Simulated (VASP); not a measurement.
# BaTiO3 (P4/mmm) in VASP: a series of runs

BaTiO3 is run at these levels: PBEsol; tasks: single point.

Program: VASP 6.6.1. These are calculated values, not measurements. Logs are shortened: lines on timing, memory, paths and dates and some standing lists are left out, and cuts for length are marked.

### Step 1. The cell of the first run

It takes space group P4/mmm (No. 123, tetragonal). The conventional cell has a = 3.970 Å, b = 3.970 Å, c = 3.851 Å, α = 90.00°, β = 90.00°, γ = 90.00°. Within 3.6 Å of Ba (site symmetry 4/mmm) lie 12 O at 2.77 to 2.81 Å and 8 Ti at 3.40 Å. Ti (site symmetry 4/mmm) has 6 O at 1.93 to 1.98 Å within 2.6 Å. O (site symmetry mmm) has 2 Ti at 1.98 Å within 2.6 Å. O (site symmetry 4/mmm) has 2 Ti at 1.93 Å within 2.6 Å.

### Step 2. Single point, PBEsol

INCAR reads:

```
SYSTEM = BaTiO3
ALGO = Normal ; EDIFF = 1E-6
ENCUT = 520 ; GGA = PS
ISIF = 2 ; ISMEAR = 0
LASPH = .TRUE. ; LCHARG = .FALSE.
LREAL = .FALSE. ; LWAVE = .FALSE.
NBANDS = 28 ; NELM = 60
PREC = Accurate ; SIGMA = 0.02
```

KPOINTS reads:

```
k-points
0
G
  8 8 8
  0 0 0
```

POSCAR reads:

```
BaTiO3
1.0
    3.9698693310      0.0000000000      0.0000000000
    0.0000000000      3.9698693310      0.0000000000
    0.0000000000      0.0000000000      3.8507732510
Ba Ti O
1 1 3
Direct
    0.5000000000      0.5000000000      0.5000000000
    0.0000000000      0.0000000000      0.0000000000
    0.5000000000      0.0000000000      0.0000000000
    0.0000000000      0.5000000000      0.0000000000
    0.0000000000      0.0000000000      0.5000000000
```

Potentials or basis: VASP PAW PBE potentials, release 64 (Ba_sv, Ti_sv, O).

Run with:

```
$ cat potpaw_PBE.64/Ba_sv/POTCAR potpaw_PBE.64/Ti_sv/POTCAR potpaw_PBE.64/O/POTCAR > POTCAR
$ mpirun -np 1 vasp_std > vasp.out
```

OUTCAR:

```text
SYSTEM = BaTiO3
   EDIFF = 1E-6
   ENCUT = 520
   GGA = PS
   ISIF = 2
   ISMEAR = 0
   LASPH = .TRUE.
   LREAL = .FALSE.
   NELM = 60
   PREC = Accurate

 ion  position               nearest neighbor table
   1  0.500  0.500  0.500-   3 2.77   4 2.77   3 2.77   4 2.77   3 2.77   3 2.77   4 2.77   4 2.77
                             5 2.81   5 2.81   5 2.81   5 2.81   2 3.40   2 3.40   2 3.40   2 3.40
   2  0.000  0.000  0.000-   5 1.93   5 1.93   3 1.98   4 1.98   4 1.98   3 1.98   1 3.40   1 3.40
                             1 3.40   1 3.40   1 3.40   1 3.40   1 3.40   1 3.40
   3  0.500  0.000  0.000-   2 1.98   2 1.98   1 2.77   1 2.77   1 2.77   1 2.77
   4  0.000  0.500  0.000-   2 1.98   2 1.98   1 2.77   1 2.77   1 2.77   1 2.77
   5  0.000  0.000  0.500-   2 1.93   2 1.93   1 2.81   1 2.81   1 2.81   1 2.81

  LATTYP: Found a simple tetragonal cell.
 ALAT       =     3.9698693310
 C/A-ratio  =     0.9700000000

  Lattice vectors:

 A1 = (   3.9698693310,   0.0000000000,   0.0000000000)
 A2 = (   0.0000000000,   3.9698693310,   0.0000000000)
 A3 = (   0.0000000000,   0.0000000000,   3.8507732510)

Analysis of symmetry for initial positions (statically):
=====================================================================
 Subroutine PRICEL returns:
 Original cell was already a primitive cell.

 Routine SETGRP: Setting up the symmetry group for a
 simple tetragonal supercell.

 Subroutine GETGRP returns: Found 16 space group operations
 (whereof 16 operations were pure point group operations)
 out of a pool of 16 trial point group operations.

The static configuration has the point symmetry D_4h.

Analysis of symmetry for dynamics (positions and initial velocities):
=====================================================================
 Subroutine PRICEL returns:
 Original cell was already a primitive cell.

 Routine SETGRP: Setting up the symmetry group for a
 simple tetragonal supercell.

 Subroutine GETGRP returns: Found 16 space group operations
 (whereof 16 operations were pure point group operations)
 out of a pool of 16 trial point group operations.

The dynamic configuration has the point symmetry D_4h.

 Subroutine INISYM returns: Found 16 space group operations
 (whereof 16 operations are pure point group operations),
 and found     1 'primitive' translations

----------------------------------------------------------------------------------------

                                     Primitive cell

  volume of cell :      60.6877
[... 92 lines left out ...]
   LASPH  =      T    aspherical Exc in radial PAW
   ENCUT  =  520.0 eV  38.22 Ry    6.18 a.u.   7.38  7.38  7.16*2*pi/ulx,y,z
   NELM   =     60;   NELMIN=  2; NELMDL= -5     # of ELM steps
   EDIFF  = 0.1E-05   stopping-criterion for ELM
   LREAL  =      F    real-space projection
   EDIFFG = 0.1E-04   stopping-criterion for IOM
   NSW    =      0    number of steps for IOM
   IBRION =     -1    ionic relax: 0-MD 1-quasi-New 2-CG
   NFREE  =      0    steps in history (QN), initial steepest desc. (CG)
   ISIF   =      2    stress and relaxation
   ISYM   =      2    0-nonsym 1-usesym 2-fastsym
   POTIM  = 0.5000    time-step for ionic-motion
   TEBEG  =    0.0;   TEEND  =   0.0 temperature during run
   PSTRESS=    0.0 pullay stress
   NELECT =      40.0000    total number of electrons
   NUPDOWN=      -1.0000    fix difference up-down
   EMIN   =  10.00;   EMAX   =-10.00  energy-range for DOS
   EFERMI =   0.00;   METHOD = LEGACY
   ISMEAR =     0;   SIGMA  =   0.02  broadening in eV -4-tet -1-fermi 0-gaus
   EFERMI_NEDOS =   21; number of points for ismear=-14 and -15
   IALGO  =     38    algorithm
   IMIX   =      4    mixing-type and parameters
     AMIX     =   0.40;   BMIX     =  1.00
     AMIX_MAG =   1.60;   BMIX_MAG =  1.00
  volume/ion in A,a.u.               =      12.14        81.91
  Fermi-wavevector in a.u.,A,eV,Ry     =   1.424715  2.692321 27.617285  2.029813
  Thomas-Fermi vector in A             =   2.545177
   LORBIT       =      0    0 simple, 1 ext, 2 COOP (PROOUT), +10 PAW based schemes
   GGA     = PS    functional components
   LHFCALC =     F    Hartree Fock is set to
   AEXX    =    0.0000 exact exchange contribution
   IVDW    =     0    specifies the selected vdW correction
   LEPSILON=     F    determine dielectric tensor
   LRPA    =     F    only Hartree local field effects (RPA)
 non-spin polarized calculation
 Gauss-broadening in eV      SIGMA  =   0.02
  energy-cutoff  :      520.00
  volume of cell :       60.69
 maximum number of plane-waves:      1663
 NGX is ok and might be reduce to    30

 number of electron      39.9999991 magnetization

 Free energy of the ion-electron system (eV)
  ---------------------------------------------------
  ext. energy  EPLUGINS =         0.00000000
  ---------------------------------------------------
  free energy    TOTEN  =       -41.88696157 eV

  energy without entropy =      -41.88696157  energy(sigma->0) =      -41.88696157

 E-fermi :   4.3078     XC(G=0): -11.8096

 val. band max:        4.1611778609   @ k =   0.5000   0.5000   0.5000
 cond. band min:       5.8880310983   @ k =   0.0000   0.0000   0.0000
 fundamental gap:      1.7268532374
 Fermi energy:         4.3078434013

 k-point     1 :       0.0000    0.0000    0.0000
  band No.  band energies     occupation
      1     -52.0029      2.00000
      2     -28.3825      2.00000
      3     -28.3530      2.00000
      4     -28.3530      2.00000
      5     -20.5235      2.00000
      6     -12.8416      2.00000
[... 733 lines left out ...]
     27      12.2667      0.00000
     28      13.2391      0.00000

 [... further k-points ...]
[... 5 lines left out ...]
  --------------------------------------------------------------------------------------
  -------------------------------------------------------------------------------------
  Total        2.1776083      2.1776083      5.1319152      0.0000000      0.0000000      0.0000000
  in kB       57.4896913     57.4896913    135.4845215      0.0000000      0.0000000      0.0000000
  external PRESSURE =      83.4879681 kB  Pullay stress =       0.0000000 kB

 VOLUME and BASIS-vectors are now :
 -----------------------------------------------------------------------------
  energy-cutoff  :      520.00
  volume of cell :       60.69
      direct lattice vectors                 reciprocal lattice vectors
     3.969869331  0.000000000  0.000000000     0.251897460  0.000000000  0.000000000
     0.000000000  3.969869331  0.000000000     0.000000000  0.251897460  0.000000000
     0.000000000  0.000000000  3.850773251     0.000000000  0.000000000  0.259688103

 POSITION                                       TOTAL-FORCE (eV/Angst)
 -----------------------------------------------------------------------------------
      1.98493      1.98493      1.92539         0.000000      0.000000      0.000000
      0.00000      0.00000      0.00000         0.000000      0.000000      0.000000
      1.98493      0.00000      0.00000         0.000000      0.000000      0.000000
      0.00000      1.98493      0.00000         0.000000      0.000000      0.000000
      0.00000      0.00000      1.92539         0.000000      0.000000      0.000000
 -----------------------------------------------------------------------------------
    total drift:                                0.000000     -0.000000      0.000000

  FREE ENERGIE OF THE ION-ELECTRON SYSTEM (eV)
  ---------------------------------------------------
  free  energy   TOTEN  =       -41.8869615666 eV

  energy  without entropy=      -41.8869615666  energy(sigma->0) =      -41.88696157
```

OSZICAR:

```text
N       E                     dE             d eps       ncg     rms          rms(c)
DAV:   1     0.426428476110E+03    0.42643E+03   -0.20594E+04  4200   0.153E+03
DAV:   2    -0.102744563634E+02   -0.43670E+03   -0.41492E+03  4808   0.420E+02
DAV:   3    -0.499426695609E+02   -0.39668E+02   -0.39272E+02  4832   0.133E+02
DAV:   4    -0.519823031613E+02   -0.20396E+01   -0.20357E+01  6676   0.264E+01
DAV:   5    -0.520138032647E+02   -0.31500E-01   -0.31488E-01  5352   0.325E+00    0.241E+01
DAV:   6    -0.420283626766E+02    0.99854E+01   -0.50736E+01  5668   0.673E+01    0.984E+00
DAV:   7    -0.420007836828E+02    0.27579E-01   -0.77755E+00  5468   0.202E+01    0.714E+00
DAV:   8    -0.418954195541E+02    0.10536E+00   -0.10047E+00  5136   0.959E+00    0.234E+00
DAV:   9    -0.418993914913E+02   -0.39719E-02   -0.18890E-01  5144   0.306E+00    0.991E-01
DAV:  10    -0.418914247375E+02    0.79668E-02   -0.84310E-02  5336   0.216E+00    0.636E-01
DAV:  11    -0.418871283125E+02    0.42964E-02   -0.22168E-02  6220   0.117E+00    0.938E-02
DAV:  12    -0.418869828076E+02    0.14550E-03   -0.12473E-03  4840   0.323E-01    0.579E-02
DAV:  13    -0.418871105059E+02   -0.12770E-03   -0.12296E-03  6076   0.293E-01    0.101E-01
DAV:  14    -0.418869627604E+02    0.14775E-03   -0.43159E-04  5912   0.168E-01    0.155E-02
DAV:  15    -0.418869618055E+02    0.95492E-06   -0.29153E-05  4940   0.317E-02    0.266E-03
DAV:  16    -0.418869615666E+02    0.23890E-06   -0.99331E-07  3208   0.664E-03
   1 F= -.41886962E+02 E0= -.41886962E+02  d E =-.194618E-27
```

Run time: 54 s. Hardware: 1 thread of Intel Xeon 6975P-C (Granite Rapids), shared host; peak memory 0.26 GiB.

Results:

```yaml
Free_energy: -41.8870 eV
Pressure: 8.3 GPa
Band_gap_on_the_k_mesh: 1.73 eV (least direct gap 1.81 eV)
```

Caveat: the stress differs along the axes, from 6 to 14 GPa; the PAW data sets were made with another functional, which shifts forces and pressure a little; spin-orbit coupling is left out, which moves the levels of the heavy elements.

### Step 3. Single point, PBEsol (strain along c alone, the other axes held: -2.0 %)

INCAR reads:

```
ALGO = Normal
EDIFF = 1E-6
ENCUT = 520
GGA = PS
ISIF = 2
ISMEAR = 0
LASPH = True
LCHARG = True
LELF = True
LREAL = False
LVHAR = True
LWAVE = False
NBANDS = 28
NELM = 60
PREC = Accurate
SIGMA = 0.02
```

KPOINTS reads:

```
k-points
0
Gamma
  8 8 8
```

Changes to POSCAR since step 2:

```diff
@@ -4,3 +4,3 @@
     0.0000000000      3.9698693310      0.0000000000
-    0.0000000000      0.0000000000      3.8507732510
+    0.0000000000      0.0000000000      3.8904719443
 Ba Ti O
```

Potentials or basis: VASP PAW PBE potentials, release 64 (Ba_sv, Ti_sv, O).

Run with:

```
$ cat potpaw_PBE.64/Ba_sv/POTCAR potpaw_PBE.64/Ti_sv/POTCAR potpaw_PBE.64/O/POTCAR > POTCAR
$ mpirun -np 1 vasp_std > vasp.out
```

Run time: 50 s. Hardware: 1 thread of Intel Xeon 6975P-C (Granite Rapids), shared host; peak memory 0.26 GiB.

It converged, with:

```yaml
Free_energy: -41.9322 eV
Pressure: 6.1 GPa
Band_gap_on_the_k_mesh: 1.73 eV (least direct gap 1.83 eV)
```

Stress tensor (GPa, compression positive):
```
4.45 0.00 0.00
0.00 4.45 0.00
0.00 0.00 9.33
```

Levels at points of the mesh, in eV from the valence-band top:
| k point | band 18 | band 19 | band 20 | band 21 | band 22 | band 23 |
| --- | --- | --- | --- | --- | --- | --- |
| (0.00, 0.00, 0.00) | -0.13 | -0.13 | -0.10 | 1.73 | 1.78 | 1.78 |
| (0.50, 0.00, 0.00) | -1.85 | -0.74 | -0.72 | 1.95 | 3.63 | 3.64 |
| (0.50, 0.50, 0.00) | -0.99 | -0.99 | -0.17 | 3.65 | 3.65 | 4.06 |
| (0.00, 0.00, 0.50) | -2.02 | -0.76 | -0.76 | 1.94 | 3.82 | 3.82 |
| (0.50, 0.00, 0.50) | -0.81 | -0.80 | -0.10 | 3.65 | 3.83 | 4.18 |
| (0.50, 0.50, 0.50) | -0.05 | 0.00 | 0.00 | 4.37 | 4.47 | 4.47 |

Caveat: the cell differs from its parent crystal (strain along c alone, the other axes held: -2.0 %); the cell stands under pressure; the PAW data sets were made with another functional, which shifts forces and pressure a little; spin-orbit coupling is left out, which moves the levels of the heavy elements.
